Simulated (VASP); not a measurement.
Runs of VASP 6.6.1 on GdCu3. The structure is that of space group Pm-3m (No. 221), or close to it. The cells are those of the table. 

```tsv
task	level	U	cell	smearing	k mesh for the DOS	occupations for the DOS	gap on the mesh (eV)	pressure (GPa)	moment (μB)
single point	PBEsol	-	a = 4.063 Å, 4 atoms	gaussian 0.05 eV	-	-	none	-1.3	7.41
single point	RPBE+U	Cu d U = 8.0 eV	a = 4.036 Å, 4 atoms	methfessel-paxton 0.025 eV	-	-	none	10.3	(b)
density of states	PBEsol	-	a = 4.036 Å, 4 atoms	gaussian 0.05 eV	12 × 12 × 12	tetrahedron	-	-	7.42
single point	PBEsol	-	a = 4.022 Å, 4 atoms	gaussian 0.05 eV	-	-	none	(a)	7.42
single point	PBEsol	-	a = 4.036 Å, 4 atoms	gaussian 0.05 eV	-	-	none	0.3	7.42
```

Alike in all rows: potentials or basis VASP PAW PBE potentials, release 64 (Gd, Cu); spin collinear, ferromagnetic start; k mesh 8 × 8 × 8; cutoff (eV) 520.

Q: Fill in the values left out.

A: (a) 1.3; (b) 7.48.

Caveats: the PAW data sets were made with another functional, which shifts forces and pressure a little; spin-orbit coupling is left out, which moves the levels of the heavy elements; without U or exact exchange the f levels are misplaced, which can close gaps and shift moments and volumes (some runs); tetrahedron occupations give inexact forces and stress in metals (some runs).

A k mesh can miss the band edges, and the runs leave out spin-orbit coupling on Gd.

A gap of «none» marks levels without a gap at the run's occupations.

Cost: 5 timed runs behind this (inputs of 4 atoms) took 2.5 to 5.5 min of wall time each (median 3 min), on one MPI rank of Intel Xeon 6975P-C (Granite Rapids). Of these: RPBE+U single point, 2.8 min; PBEsol single point (3 runs), 2.5 to 3.5 min each. Launch command: `mpirun -np 1 vasp_std > vasp.out`. Each time covers all that its run computed. The hosts were shared with other jobs.
